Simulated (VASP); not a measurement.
A run of VASP 6.6.1 is set up as follows.

Contents of INCAR:

```
PREC = Accurate ; ENCUT = 700
EDIFF = 1E-6 ; ISMEAR = 0
SIGMA = 0.05 ; LREAL = Auto
LASPH = T ; NELM = 200
ALGO = Normal ; ISIF = 2
LWAVE = F ; LCHARG = T
ISPIN = 2 ; MAGMOM = 3 0 0 0 0 0 0 0 0 0 0 0 0 0 0 0
LORBIT = 11 ; LMAXMIX = 4
LDAU = T ; LDAUTYPE = 2
LDAUL = 2 -1 -1 ; LDAUU = 2 0 0
LDAUJ = 0 0 0 ; LDAUPRINT = 1
GGA = PS ; LELF = T
LVHAR = T ; NBANDS = 92
GGA_COMPAT = F
```

Contents of KPOINTS:

```
Automatic mesh
0
Gamma
  3 3 3
```

File POSCAR:

```
Ga7PdN8
1.0
    6.3800000138      0.0000000000      0.0000000000
   -3.1900000069      5.5252420881      0.0000000000
    0.0000000000      0.0000000000      5.1890000000
Pd Ga N
1 7 8
Direct
    0.3333333333      0.1666666667     -0.0029338633
    0.3367868153      0.6683934076      0.0013916944
    0.8316065924      0.1632131847      0.0013916944
    0.8316065924      0.6683934076      0.0013916944
    0.1645381660      0.3354618340      0.4974567470
    0.1645381660      0.8290763319      0.4974567470
    0.6709236681      0.3354618340      0.4974567470
    0.6666666667      0.8333333333      0.4986304684
    0.3333333333      0.1666666667      0.4037776122
    0.3349280613      0.6674640307      0.3738691721
    0.8325359693      0.1650719387      0.3738691721
    0.8325359693      0.6674640307      0.3738691721
    0.1551430545      0.3448569455      0.8695298536
    0.1551430545      0.8102861089      0.8695298536
    0.6897138911      0.3448569455      0.8695298536
    0.6666666667      0.8333333333      0.8737833818
```

Potentials or basis: VASP PAW PBE potentials, release 64 (Pd_sv_GW, Ga_d, N).

Launch:

```bash
$ cat potpaw_PBE.64/Pd_sv_GW/POTCAR potpaw_PBE.64/Ga_d/POTCAR potpaw_PBE.64/N/POTCAR > POTCAR
$ mpirun -np 1 vasp_std > vasp.out
```

(1) What does it give for the site moments?

(2) Estimate the net moment.

(3) What does it give for the largest force?

(4) Estimate the pressure.

Answers

(1) Pd +0.44; Ga +0.00, +0.01 (each value once); N +0.16, +0.01, +0.04, +0.00 (each value once) μB.

(2) 0.93 μB per cell.

(3) 0.137 eV/Å.

(4) 3.2 GPa.

Caveat: the k points lie up to 0.40 Å⁻¹ apart; a moment this small can come from the mesh or the smearing; the PAW data sets were made with another functional, which shifts forces and pressure a little.

Run time: the PBEsol+U single point behind this (16 atoms in its input) took 13 min of wall time on one MPI rank of Intel Xeon Platinum 8559C (Emerald Rapids). The host was shared with other jobs.
